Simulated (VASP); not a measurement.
# HBr (Fmmm) in VASP: single point with PBEsol

Aim: the single point of HBr with PBEsol.

All numbers are computed with VASP 6.6.1; they aren't measurements. Logs are shortened: lines on timing, memory, paths and dates and some standing lists are left out, and cuts for length are marked.

## Step 1: The cell of the first run

The structure is orthorhombic, space group Fmmm (No. 69). Conventional cell: a = 4.257 Å, b = 4.322 Å, c = 4.646 Å, α = 90.00°, β = 90.00°, γ = 90.00°. Within 2.8 Å of H (site symmetry mmm) lie 6 Br at 2.13 to 2.32 Å. Within 2.8 Å of Br (site symmetry mmm) lie 6 H at 2.13 to 2.32 Å.

## Step 2: Single point, PBEsol

INCAR

```
  PREC = Accurate
  ENCUT = 500
  EDIFF = 1E-6
  ISMEAR = -1
  SIGMA = 0.03
  LREAL = F
  LASPH = T
  NELM = 120
  ALGO = Normal
  ISIF = 2
  LWAVE = F
  LCHARG = F
  GGA = PS
  NBANDS = 11
  GGA_COMPAT = F
```

KPOINTS

```
regular mesh
0
Gamma
  9 9 9
```

POSCAR

```
HBr
1.0
    0.0000000000      2.1609925994      2.3230670443
    2.1284244485      0.0000000000      2.3230670443
    2.1284244485      2.1609925994      0.0000000000
H Br
1 1
Direct
    0.0000000000      0.0000000000      0.0000000000
    0.5000000000      0.5000000000      0.5000000000
```

Potentials or basis: VASP PAW PBE potentials, release 64 (H, Br).

On the command line:

```
$ cat potpaw_PBE.64/H/POTCAR potpaw_PBE.64/Br/POTCAR > POTCAR
$ mpirun -np 1 vasp_std > vasp.out
```

OUTCAR:

```text
PREC = Accurate
   ENCUT = 500
   EDIFF = 1E-6
   ISMEAR = -1
   LREAL = F
   LASPH = T
   NELM = 120
   ISIF = 2
   GGA = PS

 ion  position               nearest neighbor table
   1  0.000  0.000  0.000-
   2  0.500  0.500  0.500-

  LATTYP: Found a face centered orthorhombic cell.
 ALAT       =     4.2568488970
 B/A-ratio  =     1.0153015302
 C/A-ratio  =     1.0914491449

  Lattice vectors:

 A1 = (   0.0000000000,   2.1609925994,   2.3230670443)
 A2 = (   2.1284244485,   0.0000000000,   2.3230670443)
 A3 = (   2.1284244485,   2.1609925994,   0.0000000000)

Analysis of symmetry for initial positions (statically):
=====================================================================
 Subroutine PRICEL returns:
 Original cell was already a primitive cell.

 Routine SETGRP: Setting up the symmetry group for a
 face centered orthorhombic supercell.

 Subroutine GETGRP returns: Found  8 space group operations
 (whereof  8 operations were pure point group operations)
 out of a pool of  8 trial point group operations.

The static configuration has the point symmetry D_2h.

Analysis of symmetry for dynamics (positions and initial velocities):
=====================================================================
 Subroutine PRICEL returns:
 Original cell was already a primitive cell.

 Routine SETGRP: Setting up the symmetry group for a
 face centered orthorhombic supercell.

 Subroutine GETGRP returns: Found  8 space group operations
 (whereof  8 operations were pure point group operations)
 out of a pool of  8 trial point group operations.

The dynamic configuration has the point symmetry D_2h.

 Subroutine INISYM returns: Found  8 space group operations
 (whereof  8 operations are pure point group operations),
 and found     1 'primitive' translations

----------------------------------------------------------------------------------------

                                     Primitive cell

  volume of cell :      21.3699

  direct lattice vectors                    reciprocal lattice vectors
     0.000000000  2.160992599  2.323067044    -0.234915550  0.231375156  0.215232703
     2.128424449  0.000000000  2.323067044     0.234915550 -0.231375156  0.215232703
     2.128424449  2.160992599  0.000000000     0.234915550  0.231375156 -0.215232703

  length of vectors
     3.172779461  3.150687405  3.033163307     0.393757406  0.393757406  0.393757406

  position of ions in fractional coordinates (direct lattice)
     0.000000000  0.000000000  0.000000000
     0.500000000  0.500000000  0.500000000

  ion indices of the primitive-cell ions
   primitive index   ion index
                 1           1
                 2           2

----------------------------------------------------------------------------------------

 KPOINTS: regular mesh

Automatic generation of k-mesh.
 Grid dimensions read from file:
 generate k-points for:    9    9    9

 Generating k-lattice:

  Cartesian coordinates                     Fractional coordinates (reciprocal lattice)
    -0.026101728  0.025708351  0.023914745     0.111111111  0.000000000  0.000000000
     0.026101728 -0.025708351  0.023914745     0.000000000  0.111111111  0.000000000
     0.026101728  0.025708351 -0.023914745    -0.000000000 -0.000000000  0.111111111

  Length of vectors
     0.043750823  0.043750823  0.043750823

  Shift w.r.t. Gamma in fractional coordinates (k-lattice)
     0.000000000  0.000000000  0.000000000

 Subroutine IBZKPT returns following result:
 ===========================================

 Found    125 irreducible k-points:

 Following reciprocal coordinates:
            Coordinates               Weight
  0.000000  0.000000  0.000000      1.000000
  0.111111  0.000000  0.000000      8.000000
  0.222222  0.000000  0.000000      8.000000
  0.333333  0.000000  0.000000      8.000000
  0.444444  0.000000  0.000000      8.000000
  0.111111  0.111111  0.000000      2.000000
[... 16 lines left out ...]
 -0.333333  0.333333 -0.000000      4.000000
  0.444444  0.444444  0.000000      2.000000
 [... further k-points ...]
   k-points           NKPTS =    125   k-points in BZ     NKDIM =    125   number of bands    NBANDS=     11
   number of dos      NEDOS =    301   number of ions     NIONS =      2
   total plane-waves  NPLWV =  13824
   dimension x,y,z NGX =    24 NGY =   24 NGZ =   24
   dimension x,y,z NGXF=    48 NGYF=   48 NGZF=   48
   ions per type =               1   1
   NGX,Y,Z   is equivalent  to a cutoff of  12.58, 12.66, 13.15 a.u.
   NGXF,Y,Z  is equivalent  to a cutoff of  25.15, 25.33, 26.31 a.u.
 SYSTEM =  unknown system
   PREC   = accura    normal or accurate (medium, high low for compatibility)
   ISTART =      0    job   : 0-new  1-cont  2-samecut
   ICHARG =      2    charge: 1-file 2-atom 10-const
   ISPIN  =      1    spin polarized calculation?
   LNONCOLLINEAR =      F non collinear calculations
   LSORBIT =      F    spin-orbit coupling
   LASPH  =      T    aspherical Exc in radial PAW
   ENCUT  =  500.0 eV  36.75 Ry    6.06 a.u.   5.78  5.74  5.53*2*pi/ulx,y,z
   NELM   =    120;   NELMIN=  2; NELMDL= -5     # of ELM steps
   EDIFF  = 0.1E-05   stopping-criterion for ELM
   LREAL  =      F    real-space projection
[... 7 lines left out ...]
   TEBEG  =    0.0;   TEEND  =   0.0 temperature during run
   PSTRESS=    0.0 pullay stress
   NELECT =       8.0000    total number of electrons
   NUPDOWN=      -1.0000    fix difference up-down
   EMIN   =  10.00;   EMAX   =-10.00  energy-range for DOS
   EFERMI =   0.00;   METHOD = LEGACY
   ISMEAR =    -1;   SIGMA  =   0.03  broadening in eV -4-tet -1-fermi 0-gaus
   EFERMI_NEDOS =   21; number of points for ismear=-14 and -15
   IALGO  =     38    algorithm
   IMIX   =      4    mixing-type and parameters
     AMIX     =   0.40;   BMIX     =  1.00
     AMIX_MAG =   1.60;   BMIX_MAG =  1.00
  volume/ion in A,a.u.               =      10.68        72.11
  Fermi-wavevector in a.u.,A,eV,Ry     =   1.179878  2.229646 18.940832  1.392112
  Thomas-Fermi vector in A             =   2.316181
   LORBIT       =      0    0 simple, 1 ext, 2 COOP (PROOUT), +10 PAW based schemes
   GGA     = PS    functional components
   LHFCALC =     F    Hartree Fock is set to
   AEXX    =    0.0000 exact exchange contribution
   IVDW    =     0    specifies the selected vdW correction
   LEPSILON=     F    determine dielectric tensor
   LRPA    =     F    only Hartree local field effects (RPA)
 non-spin polarized calculation
  energy-cutoff  :      500.00
  volume of cell :       21.37
 maximum number of plane-waves:       555
   NGX = 11   NGY = 11   NGZ = 11

 number of electron       7.9999998 magnetization

 Free energy of the ion-electron system (eV)
  ---------------------------------------------------
  ext. energy  EPLUGINS =         0.00000000
  ---------------------------------------------------
  free energy    TOTEN  =        -3.42578498 eV

  energy without entropy =       -3.42387370  energy(sigma->0) =       -3.42482934

 E-fermi :   5.6691     XC(G=0): -11.2343

 val. band max:        5.6117795291   @ k =   0.4444   0.0000   0.0000
 cond. band min:       5.6822375160   @ k =   0.1111   0.1111   0.0000
 fundamental gap:      0.0704579870
 Fermi energy:         5.6691121617

 k-point     1 :       0.0000    0.0000    0.0000
  band No.  band energies     occupation
      1     -12.5073      2.00000
      2       5.9898      0.00005
      3       6.0656      0.00000
      4       6.1789      0.00000
      5       6.5287      0.00000
      6      16.2933      0.00000
      7      17.2090      0.00000
      8      17.3770      0.00000
      9      19.3757      0.00000
     10      21.2923      0.00000
     11      21.8720      0.00000

 k-point     2 :       0.1111    0.0000    0.0000
  band No.  band energies     occupation
      1     -12.2868      2.00000
      2       3.7409      2.00000
      3       5.9449      0.00020
      4       5.9679      0.00009
      5       8.1718      0.00000
      6      16.0702      0.00000
      7      16.8194      0.00000
      8      17.6517      0.00000
      9      18.7662      0.00000
     10      20.9369      0.00000
     11      21.7058      0.00000

 k-point     3 :       0.2222    0.0000    0.0000
  band No.  band energies     occupation
      1     -11.6526      2.00000
      2       0.9888      2.00000
      3       5.4968      1.99362
      4       5.8209      0.01263
      5       9.1713      0.00000
      6      14.5376      0.00000
      7      16.5312      0.00000
      8      17.7176      0.00000
      9      19.6754      0.00000
     10      20.2818      0.00000
     11      20.9615      0.00000

 k-point     4 :       0.3333    0.0000    0.0000
  band No.  band energies     occupation
      1     -10.7218      2.00000
      2      -1.5219      2.00000
      3       5.0531      2.00000
      4       5.6858      0.72924
      5       9.6386      0.00000
      6      13.1995      0.00000
      7      15.5458      0.00000
      8      16.5993      0.00000
      9      21.6341      0.00000
     10      22.1551      0.00000
     11      22.8737      0.00000

 k-point     5 :       0.4444    0.0000    0.0000
  band No.  band energies     occupation
      1      -9.8702      2.00000
      2      -3.2079      2.00000
      3       4.7933      2.00000
      4       5.6118      1.74228
      5       9.9040      0.00000
      6      12.3974      0.00000
      7      14.8584      0.00000
      8      15.8622      0.00000
      9      23.8049      0.00000
     10      24.7377      0.00000
     11      25.8263      0.00000

 k-point     6 :       0.1111    0.1111    0.0000
  band No.  band energies     occupation
      1     -12.2536      2.00000
      2       4.1715      2.00000
      3       5.5884      1.87292
      4       5.6822      0.78467
      5       7.7945      0.00000
      6      15.2069      0.00000
      7      17.0167      0.00000
      8      18.0703      0.00000
      9      18.1722      0.00000
     10      23.0411      0.00000
     11      23.0561      0.00000

 k-point     7 :       0.2222    0.1111    0.0000
  band No.  band energies     occupation
      1     -11.7959      2.00000
      2       2.1441      2.00000
      3       5.2386      2.00000
      4       5.3210      1.99998
      5       8.1653      0.00000
      6      14.8840      0.00000
      7      15.9999      0.00000
      8      18.8052      0.00000
      9      19.3605      0.00000
     10      22.0489      0.00000
     11      22.5449      0.00000

 k-point     8 :       0.3333    0.1111    0.0000
  band No.  band energies     occupation
      1     -10.9862      2.00000
      2      -0.3564      2.00000
      3       4.5485      2.00000
      4       5.1406      2.00000
      5       8.5216      0.00000
      6      14.4255      0.00000
      7      16.0561      0.00000
      8      18.1218      0.00000
      9      20.2185      0.00000
     10      22.7432      0.00000
     11      23.1182      0.00000
[... 141 lines left out ...]
 k-point    19 :      -0.2222    0.2222   -0.0000
  band No.  band energies     occupation
      1     -10.3171      2.00000
      2      -1.5546      2.00000
      3       2.6249      2.00000
      4       5.7788      0.05033
      5       9.6868      0.00000
      6      15.2177      0.00000
      7      16.1226      0.00000
      8      16.9898      0.00000
      9      20.2068      0.00000
     10      22.0604      0.00000
     11      24.9144      0.00000

 k-point    20 :       0.3333    0.3333    0.0000
  band No.  band energies     occupation
      1     -10.5045      2.00000
      2       0.2419      2.00000
      3       3.9453      2.00000
      4       4.0927      2.00000
      5       4.7461      2.00000
      6      12.3872      0.00000
      7      20.6412      0.00000
      8      22.6870      0.00000
      9      23.0195      0.00000
     10      24.9654      0.00000
     11      25.7481      0.00000

 k-point    21 :       0.4444    0.3333   -0.0000
  band No.  band energies     occupation
      1      -9.8978      2.00000
      2      -0.5842      2.00000
      3       2.0035      2.00000
      4       3.8765      2.00000
      5       5.5879      1.87498
      6      12.8367      0.00000
      7      21.3596      0.00000
      8      22.2573      0.00000
      9      23.0344      0.00000
     10      26.8406      0.00000
     11      27.2825      0.00000

 k-point    22 :      -0.4444    0.3333   -0.0000
  band No.  band energies     occupation
      1      -9.3426      2.00000
      2      -1.1034      2.00000
      3       0.1471      2.00000
      4       4.0850      2.00000
      5       6.6209      0.00000
      6      14.6138      0.00000
      7      20.5895      0.00000
      8      20.7769      0.00000
      9      22.1483      0.00000
     10      26.0072      0.00000
     11      27.2338      0.00000

 k-point    23 :      -0.3333    0.3333   -0.0000
  band No.  band energies     occupation
      1      -9.1868      2.00000
      2      -1.9743      2.00000
      3       0.2047      2.00000
      4       4.5998      2.00000
      5       7.6767      0.00000
      6      16.0024      0.00000
      7      18.9312      0.00000
      8      19.2105      0.00000
      9      22.3332      0.00000
     10      23.6666      0.00000
     11      25.7866      0.00000

 k-point    24 :       0.4444    0.4444    0.0000
  band No.  band energies     occupation
      1      -9.6167      2.00000
      2      -1.1038      2.00000
      3       3.4985      2.00000
      4       3.5553      2.00000
      5       3.6566      2.00000
      6      11.7680      0.00000
      7      24.0378      0.00000
      8      25.3162      0.00000
      9      25.7700      0.00000
     10      25.9143      0.00000
     11      26.4847      0.00000

 [... further k-points ...]
[... 5 lines left out ...]
  --------------------------------------------------------------------------------------
  -------------------------------------------------------------------------------------
  Total        2.0819705      2.7039987      3.4522690     -0.0000000      0.0000000      0.0000000
  in kB      156.0924524    202.7280300    258.8284147     -0.0000000      0.0000000      0.0000000
  external PRESSURE =     205.8829657 kB  Pullay stress =       0.0000000 kB

 VOLUME and BASIS-vectors are now :
 -----------------------------------------------------------------------------
  energy-cutoff  :      500.00
  volume of cell :       21.37
      direct lattice vectors                 reciprocal lattice vectors
     0.000000000  2.160992599  2.323067044    -0.234915550  0.231375156  0.215232703
     2.128424449  0.000000000  2.323067044     0.234915550 -0.231375156  0.215232703
     2.128424449  2.160992599  0.000000000     0.234915550  0.231375156 -0.215232703

 POSITION                                       TOTAL-FORCE (eV/Angst)
 -----------------------------------------------------------------------------------
      0.00000      0.00000      0.00000         0.000000      0.000000      0.000000
      2.12842      2.16099      2.32307         0.000000     -0.000000     -0.000000
 -----------------------------------------------------------------------------------
    total drift:                               -0.000000     -0.000000      0.000000

  FREE ENERGIE OF THE ION-ELECTRON SYSTEM (eV)
  ---------------------------------------------------
  free  energy   TOTEN  =        -3.4257849795 eV

  energy  without entropy=       -3.4238736973  energy(sigma->0) =       -3.42482934
```

It took 13 s on 1 thread of Intel Xeon 8481C, shared host; peak memory 0.15 GiB.

What came out:

* Free energy: -3.4258 eV
* Pressure: 20.6 GPa
* Band gap on the k mesh: zero (bands 4 and 5 overlap by 2.96 eV)

Levels at points of the mesh, in eV from the Fermi level:
| k point | band 1 | band 2 | band 3 | band 4 | band 5 | band 6 | band 7 | band 8 |
| --- | --- | --- | --- | --- | --- | --- | --- | --- |
| (0.00, 0.00, 0.00) | -18.18 | 0.32 | 0.40 | 0.51 | 0.86 | 10.62 | 11.54 | 11.71 |

Caveat: the stress differs along the axes, from 16 to 26 GPa; the PAW data sets were made with another functional, which shifts forces and pressure a little.

The gap in the log of VASP goes by the Fermi energy; the results here count the filled bands.